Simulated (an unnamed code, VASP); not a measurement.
ScHO2: VASP beside the unnamed code

Contents of INCAR:

```
SYSTEM = ScHO2
PREC = Accurate ; ENCUT = 520
EDIFF = 1E-6 ; ISMEAR = 0
SIGMA = 0.05 ; LREAL = .False.
LASPH = .True. ; NELM = 100
ALGO = Normal ; ISIF = 2
LWAVE = .False. ; LCHARG = .False.
GGA = PS ; NBANDS = 20
```

Contents of KPOINTS:

```
Automatic mesh
0
Gamma
  9 9 9
  0 0 0
```

POSCAR

```
ScHO2
1.0
    1.6165890435      0.9333381194      4.5309241552
   -1.6165890435      0.9333381194      4.5309241552
    0.0000000000     -1.8666762389      4.5309241552
Sc H O
1 1 2
Direct
    0.0729321851     -0.0074245457     -0.0368371505
    0.5000000000      0.5000000000      0.5000000000
    0.5897010000      0.5897010000      0.5897010000
    0.4102990000      0.4102990000      0.4102990000
```

Input for the unnamed code:

```yaml
crystal:
  lattice:
    - [1.6165890435, 0.9333381194, 4.5309241552]
    - [-1.6165890435, 0.9333381194, 4.5309241552]
    - [0.0, -1.8666762389, 4.5309241552]
  atoms:
    - { symbol: Sc, position: [0.0729321851, -0.0074245457, -0.0368371505] }
    - { symbol: H, position: [0.5, 0.5, 0.5] }
    - { symbol: O, position: [0.589701, 0.589701, 0.589701] }
    - { symbol: O, position: [0.410299, 0.410299, 0.410299] }
basis:
  ecutwfc: 420
kpoints:
  mp_grid: { grid: [9, 9, 9] }
hamiltonian:
  xc: pbesol
scf:
  occupations: { method: gaussian, width: 0.05 }
output:
  forces: true
  stress: true
  eigenvalues: true
```

Change from the starting cell: all Sc atoms moved +0.225 Å, as atom 1 along Cartesian [1 1 1].

Alike in both runs: task single point; functional PBEsol; k mesh 9 × 9 × 9; occupations gaussian, width 0.05 eV; no spin polarisation.

```csv
,VASP,unnamed code
version,VASP 6.6.1,unnamed code
potentials or method,"VASP PAW PBE potentials, release 64 (Sc_sv, H, O)","scalar-relativistic, plane waves, PAW"
plane-wave cutoff (eV),520,420
valence electrons in the cell,24,24
```

```tsv
	VASP	unnamed code	unnamed code less VASP
gap on the k mesh at the Fermi level (eV)	4.04	4.06	+0.024
least direct gap on the mesh (eV)	4.49	4.51	+0.019
pressure (GPa)	-1.7	-2.4	-0.74
traceless stress, the component that is largest in VASP (GPa)	3.63	3.52	-0.103
rms of the force components (eV/Å)	0.797	0.782	-0.0152
```

VASP's potentials were made for PBE, not for PBEsol. Atom by atom the forces differ by 0.029 eV/Å (rms over components).
